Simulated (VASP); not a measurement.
Here is a VASP 6.6.1 calculation.

Contents of INCAR:

```
SYSTEM = BN
PREC = Accurate
ENCUT = 600
EDIFF = 1E-6
ISMEAR = 0
SIGMA = 0.01
LREAL = .False.
LASPH = .True.
NELM = 120
ALGO = Normal
ISIF = 2
LWAVE = .False.
LCHARG = .False.
NBANDS = 11
GGA_COMPAT = .False.
```

File KPOINTS:

```
Automatic mesh
0
Gamma
  10 10 10
  0 0 0
```

POSCAR

```
BN
1.0
    0.0000000000      1.7720054280      1.7720054280
    1.7720054280      0.0000000000      1.7720054280
    1.7720054280      1.7720054280      0.0000000000
B N
1 1
Direct
    0.0000000000      0.0000000000      0.0000000000
    0.2500000000      0.2500000000      0.2500000000
```

Potentials or basis: VASP PAW LDA potentials, release 64 (B, N).

Launch:

```sh
$ cat potpaw_LDA.64/B/POTCAR potpaw_LDA.64/N/POTCAR > POTCAR
$ mpirun -np 1 vasp_std > vasp.out
```

(1) Predict the pressure.

(2) Predict the band gap on the k mesh.

Answers

(1) 14.0 GPa.

(2) 4.41 eV (least direct gap 8.96 eV).

Caveat: the cell stands under pressure.

Run time: the LDA single point behind this (2 atoms in its input) took 2.9 s of wall time on one MPI rank of Intel Xeon 8259CL. The host was shared with other jobs.
